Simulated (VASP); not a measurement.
Runs of VASP 6.6.1 on ZrO2. The structure is that of space group I4/mmm (No. 139), or close to it. The cells are those of the table. 

| cell | gap on the mesh (eV) | pressure (GPa) |
| --- | --- | --- |
| a = 3.686, b = 3.686, c = 3.831 Å, angles 58.7, 58.7, 62.6°, 3 atoms | 2.15 | -17.5 |
| a = 3.667, b = 3.667, c = 3.782 Å, angles 59.0, 59.0, 62.1°, 3 atoms | 2.38 | -14.0 |
| a = 3.702, b = 3.702, c = 3.790 Å, angles 59.2, 59.2, 61.6°, 3 atoms | 2.53 | -17.7 |
| a = 3.786, b = 3.786, c = 3.632 Å, angles 61.3, 61.3, 57.3°, 3 atoms | 2.29 | (a) |
| a = 3.694, b = 3.694, c = 3.810 Å, angles 59.0, 59.0, 62.1°, 3 atoms | (b) | -17.7 |

Alike in all rows: task single point; level PBE; potentials or basis VASP PAW PBE potentials, release 64 (Zr_sv, O); no spin polarisation; k mesh 8 × 8 × 8; cutoff (eV) 600; smearing gaussian 0.05 eV.

Question: Estimate the missing entries.

Answer: (a) -17.6; (b) 2.34.

A k mesh can miss the band edges, and the runs leave out spin-orbit coupling on Zr.

Time and hardware: 5 timed runs behind this (PBE single point; inputs of 3 atoms) needed 49 to 81 s of wall time each (median 72 s), on one MPI rank of Intel Xeon Platinum 8488C (Sapphire Rapids). Launch command: `mpirun -np 1 vasp_std > vasp.out`. The hosts were shared with other jobs, which can slow a run.
